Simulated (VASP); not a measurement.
Here is a VASP 6.6.1 calculation.

File INCAR:

```
PREC = Accurate ; ENCUT = 600
EDIFF = 1E-6 ; ISMEAR = 0
SIGMA = 0.02 ; LREAL = False
LASPH = True ; NELM = 120
ALGO = Normal ; ISIF = 2
LWAVE = False ; LCHARG = False
GGA = PS ; NBANDS = 11
GGA_COMPAT = False
```

Contents of KPOINTS:

```
Automatic mesh
0
Gamma
  10 10 10
```

File POSCAR:

```
SiC
1.0
    0.0000000000      2.2211453029      2.2211453029
    2.2211453029      0.0000000000      2.2211453029
    2.2211453029      2.2211453029      0.0000000000
Si C
1 1
Direct
    0.0000000000      0.0000000000      0.0000000000
    0.2500000000      0.2500000000      0.2500000000
```

Potentials or basis: VASP PAW PBE potentials, release 64 (Si, C).

The run is started by

```console
$ cat potpaw_PBE.64/Si/POTCAR potpaw_PBE.64/C/POTCAR > POTCAR
$ mpirun -np 1 vasp_std > vasp.out
```

Question: Estimate the band gap on the k mesh.

Answer: 1.28 eV (least direct gap 4.38 eV).

Question: What does it give for the pressure?

Answer: -11.3 GPa.

Caveat: the cell stands under tension; the PAW data sets were made with another functional, which shifts forces and pressure a little. A k mesh can miss the band edges.

Cost: the PBEsol single point behind this (2 atoms in its input) took 14 s (wall time) on one MPI rank of Intel Xeon Platinum 8259CL (Skylake/Cascade Lake). The host was shared with other jobs.
